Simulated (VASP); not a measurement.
# LiH (Fm-3m) in VASP: further runs

Runs on LiH. Level: LDA. Tasks: single point, relaxation of cell and atoms.

All numbers are computed with VASP 6.6.1; they aren't measurements. Logs are shortened: lines on timing, memory, paths and dates and some standing lists are left out, and cuts for length are marked.

### Step 1. The cell of the first run

Symmetry: Fm-3m, No. 225, cubic system. Conventional cell: a = 3.911 Å, b = 3.911 Å, c = 3.911 Å, α = 90.00°, β = 90.00°, γ = 90.00°. Within 2.6 Å of Li (site symmetry m-3m) lie 6 H at 1.96 Å. H (site symmetry m-3m) has 6 Li at 1.96 Å within 2.6 Å.

### Step 2. Single point, LDA

Contents of INCAR:

```
PREC = Accurate
ENCUT = 520
EDIFF = 1E-6
ISMEAR = 0
SIGMA = 0.02
LREAL = F
LASPH = T
NELM = 80
ALGO = Normal
ISIF = 2
LWAVE = F
LCHARG = F
GGA = CA
NBANDS = 9
```

Contents of KPOINTS:

```
Automatic mesh
0
Gamma
  10 10 10
```

Contents of POSCAR:

```
LiH
1.0
    0.0000000000      1.9556735388      1.9556735388
    1.9556735388      0.0000000000      1.9556735388
    1.9556735388      1.9556735388      0.0000000000
Li H
1 1
Direct
    0.0000000000      0.0000000000      0.0000000000
    0.5000000000      0.5000000000      0.5000000000
```

Potentials or basis: VASP PAW LDA potentials, release 64 (Li_sv, H).

Command:

```
$ cat potpaw_LDA.64/Li_sv/POTCAR potpaw_LDA.64/H/POTCAR > POTCAR
$ mpirun -np 1 vasp_std > vasp.out
```

OUTCAR:

```text
PREC = Accurate
   ENCUT = 520
   EDIFF = 1E-6
   ISMEAR = 0
   LREAL = F
   LASPH = T
   NELM = 80
   ISIF = 2
   GGA = CA

 ion  position               nearest neighbor table
   1  0.000  0.000  0.000-
   2  0.500  0.500  0.500-

  LATTYP: Found a face centered cubic cell.
 ALAT       =     3.9113470776

  Lattice vectors:

 A1 = (   0.0000000000,   1.9556735388,   1.9556735388)
 A2 = (   1.9556735388,   0.0000000000,   1.9556735388)
 A3 = (   1.9556735388,   1.9556735388,   0.0000000000)

Analysis of symmetry for initial positions (statically):
=====================================================================
 Subroutine PRICEL returns:
 Original cell was already a primitive cell.

 Routine SETGRP: Setting up the symmetry group for a
 face centered cubic supercell.

 Subroutine GETGRP returns: Found 48 space group operations
 (whereof 48 operations were pure point group operations)
 out of a pool of 48 trial point group operations.

The static configuration has the point symmetry O_h .

Analysis of symmetry for dynamics (positions and initial velocities):
=====================================================================
 Subroutine PRICEL returns:
 Original cell was already a primitive cell.

 Routine SETGRP: Setting up the symmetry group for a
 face centered cubic supercell.

 Subroutine GETGRP returns: Found 48 space group operations
 (whereof 48 operations were pure point group operations)
 out of a pool of 48 trial point group operations.

The dynamic configuration has the point symmetry O_h .

 Subroutine INISYM returns: Found 48 space group operations
 (whereof 48 operations are pure point group operations),
 and found     1 'primitive' translations

----------------------------------------------------------------------------------------

                                     Primitive cell

  volume of cell :      14.9596

  direct lattice vectors                    reciprocal lattice vectors
     0.000000000  1.955673539  1.955673539    -0.255666393  0.255666393  0.255666393
     1.955673539  0.000000000  1.955673539     0.255666393 -0.255666393  0.255666393
     1.955673539  1.955673539  0.000000000     0.255666393  0.255666393 -0.255666393

  length of vectors
     2.765740042  2.765740042  2.765740042     0.442827183  0.442827183  0.442827183

  position of ions in fractional coordinates (direct lattice)
     0.000000000  0.000000000  0.000000000
     0.500000000  0.500000000  0.500000000

  ion indices of the primitive-cell ions
   primitive index   ion index
                 1           1
                 2           2

----------------------------------------------------------------------------------------

 KPOINTS: Automatic mesh

Automatic generation of k-mesh.
 Grid dimensions read from file:
 generate k-points for:   10   10   10

 Generating k-lattice:

  Cartesian coordinates                     Fractional coordinates (reciprocal lattice)
    -0.025566639  0.025566639  0.025566639     0.100000000  0.000000000  0.000000000
     0.025566639 -0.025566639  0.025566639     0.000000000  0.100000000  0.000000000
     0.025566639  0.025566639 -0.025566639     0.000000000  0.000000000  0.100000000

  Length of vectors
     0.044282718  0.044282718  0.044282718

  Shift w.r.t. Gamma in fractional coordinates (k-lattice)
     0.000000000  0.000000000  0.000000000

 Subroutine IBZKPT returns following result:
 ===========================================

 Found     47 irreducible k-points:

 Following reciprocal coordinates:
            Coordinates               Weight
  0.000000  0.000000  0.000000      1.000000
  0.100000  0.000000  0.000000      8.000000
  0.200000  0.000000  0.000000      8.000000
  0.300000  0.000000  0.000000      8.000000
  0.400000  0.000000  0.000000      8.000000
  0.500000  0.000000  0.000000      4.000000
[... 16 lines left out ...]
  0.300000  0.300000  0.000000      6.000000
  0.400000  0.300000  0.000000     24.000000
 [... further k-points ...]
   k-points           NKPTS =     47   k-points in BZ     NKDIM =     47   number of bands    NBANDS=      9
   number of dos      NEDOS =    301   number of ions     NIONS =      2
   total plane-waves  NPLWV =  13824
   dimension x,y,z NGX =    24 NGY =   24 NGZ =   24
   dimension x,y,z NGXF=    48 NGYF=   48 NGZF=   48
   ions per type =               1   1
   NGX,Y,Z   is equivalent  to a cutoff of  14.43, 14.43, 14.43 a.u.
   NGXF,Y,Z  is equivalent  to a cutoff of  28.85, 28.85, 28.85 a.u.
 SYSTEM =  unknown system
   PREC   = accura    normal or accurate (medium, high low for compatibility)
   ISTART =      0    job   : 0-new  1-cont  2-samecut
   ICHARG =      2    charge: 1-file 2-atom 10-const
   ISPIN  =      1    spin polarized calculation?
   LNONCOLLINEAR =      F non collinear calculations
   LSORBIT =      F    spin-orbit coupling
   LASPH  =      T    aspherical Exc in radial PAW
   ENCUT  =  520.0 eV  38.22 Ry    6.18 a.u.   5.14  5.14  5.14*2*pi/ulx,y,z
   NELM   =     80;   NELMIN=  2; NELMDL= -5     # of ELM steps
   EDIFF  = 0.1E-05   stopping-criterion for ELM
   LREAL  =      F    real-space projection
   EDIFFG = 0.1E-04   stopping-criterion for IOM
   NSW    =      0    number of steps for IOM
   IBRION =     -1    ionic relax: 0-MD 1-quasi-New 2-CG
   NFREE  =      0    steps in history (QN), initial steepest desc. (CG)
   ISIF   =      2    stress and relaxation
   ISYM   =      2    0-nonsym 1-usesym 2-fastsym
   POTIM  = 0.5000    time-step for ionic-motion
   TEBEG  =    0.0;   TEEND  =   0.0 temperature during run
   PSTRESS=    0.0 pullay stress
   NELECT =       4.0000    total number of electrons
   NUPDOWN=      -1.0000    fix difference up-down
   EMIN   =  10.00;   EMAX   =-10.00  energy-range for DOS
   EFERMI =   0.00;   METHOD = LEGACY
   ISMEAR =     0;   SIGMA  =   0.02  broadening in eV -4-tet -1-fermi 0-gaus
   EFERMI_NEDOS =   21; number of points for ismear=-14 and -15
   IALGO  =     38    algorithm
   IMIX   =      4    mixing-type and parameters
     AMIX     =   0.40;   BMIX     =  1.00
     AMIX_MAG =   1.60;   BMIX_MAG =  1.00
  volume/ion in A,a.u.               =       7.48        50.48
  Fermi-wavevector in a.u.,A,eV,Ry     =   1.054683  1.993061 15.134515  1.112355
  Thomas-Fermi vector in A             =   2.189852
   LORBIT       =      0    0 simple, 1 ext, 2 COOP (PROOUT), +10 PAW based schemes
   GGA     = CA    functional components
   LHFCALC =     F    Hartree Fock is set to
   AEXX    =    0.0000 exact exchange contribution
   IVDW    =     0    specifies the selected vdW correction
   LEPSILON=     F    determine dielectric tensor
   LRPA    =     F    only Hartree local field effects (RPA)
 non-spin polarized calculation
 Gauss-broadening in eV      SIGMA  =   0.02
  energy-cutoff  :      520.00
  volume of cell :       14.96
 maximum number of plane-waves:       412
 NGX is ok and might be reduce to    24
   NGX = 11   NGY = 11   NGZ = 11

 number of electron       4.0000001 magnetization

 Free energy of the ion-electron system (eV)
  ---------------------------------------------------
  ext. energy  EPLUGINS =         0.00000000
  ---------------------------------------------------
  free energy    TOTEN  =        -6.49633393 eV

  energy without entropy =       -6.49633393  energy(sigma->0) =       -6.49633393

 E-fermi :   0.7892     XC(G=0):  -9.0518

 val. band max:        0.5781941548   @ k =   0.5000   0.5000   0.0000
 cond. band min:       3.1102749108   @ k =   0.5000   0.5000   0.0000
 fundamental gap:      2.5320807561
 Fermi energy:         0.7892378329

 k-point     1 :       0.0000    0.0000    0.0000
  band No.  band energies     occupation
      1     -42.8473      2.00000
      2      -5.2605      2.00000
      3      17.6770      0.00000
      4      18.7242      0.00000
      5      18.7242      0.00000
      6      18.7242      0.00000
      7      23.7057      0.00000
      8      23.7057      0.00000
      9      23.7057      0.00000

 k-point     2 :       0.1000    0.0000    0.0000
  band No.  band energies     occupation
      1     -42.8407      2.00000
      2      -5.0824      2.00000
      3      15.7470      0.00000
      4      18.0469      0.00000
      5      18.3164      0.00000
      6      18.3164      0.00000
      7      23.1411      0.00000
      8      24.5781      0.00000
      9      24.5781      0.00000

 k-point     3 :       0.2000    0.0000    0.0000
  band No.  band energies     occupation
      1     -42.8233      2.00000
      2      -4.5604      2.00000
      3      12.1648      0.00000
      4      16.8360      0.00000
      5      17.6542      0.00000
      6      17.6542      0.00000
      7      24.0413      0.00000
      8      24.4128      0.00000
      9      24.4128      0.00000

 k-point     4 :       0.3000    0.0000    0.0000
  band No.  band energies     occupation
      1     -42.8020      2.00000
      2      -3.7538      2.00000
      3       8.8408      0.00000
      4      15.7311      0.00000
      5      17.2436      0.00000
      6      17.2436      0.00000
      7      22.2690      0.00000
      8      22.2690      0.00000
      9      25.7047      0.00000

 k-point     5 :       0.4000    0.0000    0.0000
  band No.  band energies     occupation
      1     -42.7847      2.00000
      2      -2.8633      2.00000
      3       6.3750      0.00000
      4      14.9991      0.00000
      5      17.1622      0.00000
      6      17.1622      0.00000
      7      20.7151      0.00000
      8      20.7151      0.00000
      9      27.6744      0.00000

 k-point     6 :       0.5000    0.0000    0.0000
  band No.  band energies     occupation
      1     -42.7781      2.00000
      2      -2.4152      2.00000
      3       5.3934      0.00000
      4      14.7454      0.00000
      5      17.2095      0.00000
      6      17.2095      0.00000
      7      20.1148      0.00000
      8      20.1148      0.00000
      9      28.8278      0.00000
[... 169 lines left out ...]
 k-point    21 :      -0.3000    0.2000    0.0000
  band No.  band energies     occupation
      1     -42.7786      2.00000
      2      -2.4272      2.00000
      3       7.2665      0.00000
      4       9.9451      0.00000
      5      16.0440      0.00000
      6      16.7408      0.00000
      7      23.7597      0.00000
      8      26.9169      0.00000
      9      27.9410      0.00000

 k-point    22 :      -0.2000    0.2000    0.0000
  band No.  band energies     occupation
      1     -42.7948      2.00000
      2      -3.4004      2.00000
      3       9.9823      0.00000
      4      10.5459      0.00000
      5      16.9925      0.00000
      6      17.7873      0.00000
      7      22.9774      0.00000
      8      25.1108      0.00000
      9      26.8462      0.00000

 k-point    23 :       0.3000    0.3000    0.0000
  band No.  band energies     occupation
      1     -42.7880      2.00000
      2      -2.9746      2.00000
      3       9.3179      0.00000
      4      12.8137      0.00000
      5      12.8137      0.00000
      6      16.2516      0.00000
      7      18.5848      0.00000
      8      30.2764      0.00000
      9      32.6197      0.00000

 k-point    24 :       0.4000    0.3000    0.0000
  band No.  band energies     occupation
      1     -42.7746      2.00000
      2      -2.0377      2.00000
      3       7.2502      0.00000
      4      11.0092      0.00000
      5      12.3511      0.00000
      6      17.1141      0.00000
      7      18.6922      0.00000
      8      31.3211      0.00000
      9      31.5788      0.00000

 [... further k-points ...]
[... 5 lines left out ...]
  --------------------------------------------------------------------------------------
  -------------------------------------------------------------------------------------
  Total       -0.0273408     -0.0273408     -0.0273408     -0.0000000     -0.0000000      0.0000000
  in kB       -2.9282158     -2.9282158     -2.9282158     -0.0000000     -0.0000000      0.0000000
  external PRESSURE =      -2.9282158 kB  Pullay stress =       0.0000000 kB

 VOLUME and BASIS-vectors are now :
 -----------------------------------------------------------------------------
  energy-cutoff  :      520.00
  volume of cell :       14.96
      direct lattice vectors                 reciprocal lattice vectors
     0.000000000  1.955673539  1.955673539    -0.255666393  0.255666393  0.255666393
     1.955673539  0.000000000  1.955673539     0.255666393 -0.255666393  0.255666393
     1.955673539  1.955673539  0.000000000     0.255666393  0.255666393 -0.255666393

 POSITION                                       TOTAL-FORCE (eV/Angst)
 -----------------------------------------------------------------------------------
      0.00000      0.00000      0.00000         0.000000      0.000000      0.000000
      1.95567      1.95567      1.95567        -0.000000     -0.000000     -0.000000
 -----------------------------------------------------------------------------------
    total drift:                                0.000000     -0.000000     -0.000000

  FREE ENERGIE OF THE ION-ELECTRON SYSTEM (eV)
  ---------------------------------------------------
  free  energy   TOTEN  =        -6.4963339305 eV

  energy  without entropy=       -6.4963339305  energy(sigma->0) =       -6.49633393
```

Run time: 2.3 s. Hardware: 1 thread of Intel Xeon 6975P-C (Granite Rapids), shared host; peak memory 0.12 GiB.

What came out:

| Quantity | Value |
| --- | --- |
| Free energy | -6.4963 eV |
| Band gap on the k mesh | 2.53 eV, direct |

Caveat: the cutoff is under 1.25 times the usual one of these potentials, so pressure, stress and relaxed cells hold a basis-set (Pulay) error. A k mesh can miss the band edges.

### Step 3. Relaxation of cell and atoms, LDA

Contents of INCAR:

```
PREC     = Accurate       # precision mode
ENCUT    = 600            # plane-wave cutoff, eV
EDIFF    = 1E-6           # SCF threshold, eV
ISMEAR   = 0              # smearing method
SIGMA    = 0.02           # smearing width, eV
LREAL    = F              # projectors in reciprocal space
LASPH    = T              # aspherical terms in the spheres
NELM     = 60             # most SCF steps
ALGO     = Normal         # electronic algorithm
ISIF     = 3              # what is computed and relaxed
LWAVE    = F              # write WAVECAR
LCHARG   = F              # write CHGCAR
IBRION   = 2              # ionic algorithm
NSW      = 80             # ionic steps
EDIFFG   = -0.01          # ionic threshold
```

KPOINTS is that of step 2.

POSCAR is that of step 2.

Potentials or basis: VASP PAW LDA potentials, release 64 (Li_sv, H).

Command:

```
$ cat potpaw_LDA.64/Li_sv/POTCAR potpaw_LDA.64/H/POTCAR > POTCAR
$ mpirun -np 1 vasp_std > vasp.out
```

It took 2.3 s on 1 thread of Intel Xeon 6975P-C (Granite Rapids), shared host; peak memory 0.12 GiB.

The run converged. Its results:

* Free energy: -6.4964 eV
* Relaxed volume: 7.47 Å³/atom
* Relaxed cell: a = 2.764 Å, b = 2.764 Å, c = 2.764 Å, α = 60.00°, β = 60.00°, γ = 60.00°
* Space group after relaxing (to 0.05 Å): Fm-3m (No. 225)
* Energy gained by relaxing: 0.0 meV/atom
* Ionic steps: 2
* Pressure after relaxing: -0.2 GPa
* Band gap on the k mesh: 2.53 eV, direct

Final structure:
```
CELL_PARAMETERS angstrom
0.00000 1.95446 1.95446
1.95446 0.00000 1.95446
1.95446 1.95446 0.00000
ATOMIC_POSITIONS crystal
Li 0.00000 0.00000 0.00000
H 0.50000 0.50000 0.50000
```

Levels at points of the mesh, in eV from the valence-band top:
```
           k point  band 1  band 2  band 3  band 4  band 5  band 6
(0.00, 0.00, 0.00)  -43.42   -5.85   17.12   18.17   18.17   18.17
(0.50, 0.00, 0.00)  -43.35   -3.00    4.82   14.19   16.65   16.65
(0.50, 0.50, 0.00)  -43.33    0.00    2.53   10.75   10.75   14.12
```

Caveat: the cutoff is under 1.25 times the usual one of these potentials, so pressure, stress and relaxed cells hold a basis-set (Pulay) error. A k mesh can miss the band edges.
